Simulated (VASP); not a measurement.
Wanted: the native input for a VASP 6.6.1 run.

```
Task                   : single point
Functional             : r2SCAN
Potentials or basis    : VASP PAW PBE potentials, release 64 (Ti_sv, Rh_sv_GW)
Cutoff                 : 680 eV
k mesh                 : 7 × 7 × 7
Occupations            : fermi-dirac, width 0.05 eV
Spin                   : no spin polarisation
Dipole correction      : no
Further INCAR settings : ALGO = Normal; EDIFF = 1e-06; NBANDS = 22
```

TiRh:

```
Ti Rh
1.0
     3.00378    0.00000    0.00000
     0.00000    3.00378    0.00000
     0.00000    0.00000    3.00378
Ti Rh
1 1
Direct
  0.50000 0.50000 0.50000
  0.00000 0.00000 0.00000
```

One way to write it, as run:

POSCAR

```
TiRh
1.0
    3.0037778163      0.0000000000      0.0000000000
    0.0000000000      3.0037778163      0.0000000000
    0.0000000000      0.0000000000      3.0037778163
Ti Rh
1 1
Direct
    0.5000000000      0.5000000000      0.5000000000
    0.0000000000      0.0000000000      0.0000000000
```

INCAR.step1

```
ALGO = Normal
EDIFF = 1E-5
ENCUT = 680
GGA = PE
GGA_COMPAT = F
ISMEAR = -1
LASPH = T
LCHARG = F
LREAL = F
LWAVE = T
NBANDS = 22
NELM = 120
PREC = Accurate
SIGMA = 0.05
```

INCAR.step2

```
ALGO = Normal
EDIFF = 1E-6
ENCUT = 680
GGA_COMPAT = F
ISIF = 2
ISMEAR = -1
ISTART = 1
LASPH = T
LCHARG = T
LELF = T
LMIXTAU = T
LREAL = F
LVHAR = T
LWAVE = F
METAGGA = R2SCAN
NBANDS = 22
NELM = 120
PREC = Accurate
SIGMA = 0.05
```

KPOINTS

```
k-points
0
Gamma
  7 7 7
```

Potentials or basis: VASP PAW PBE potentials, release 64 (Ti_sv, Rh_sv_GW).

Run with:

```console
$ cat potpaw_PBE.64/Ti_sv/POTCAR potpaw_PBE.64/Rh_sv_GW/POTCAR > POTCAR
$ cp INCAR.step1 INCAR
$ mpirun -np 1 vasp_std > vasp.out
$ cp INCAR.step2 INCAR
$ mpirun -np 1 vasp_std > vasp.out
```

It gave:

```json
{
  "Pressure": "20.8 GPa",
  "Band gap on the k mesh": "zero (an odd number of electrons rules out a gap without spin polarisation)"
}
```

Caveat: the cell stands under pressure; the PAW data sets were made with another functional, which shifts forces and pressure a little.

Wall time 100 s on 1 thread of Intel(R) Xeon(R) Platinum 8259CL CPU @ 2.50GHz (Skylake/Cascade Lake), with other jobs on the host, peak memory 0.19 GiB.
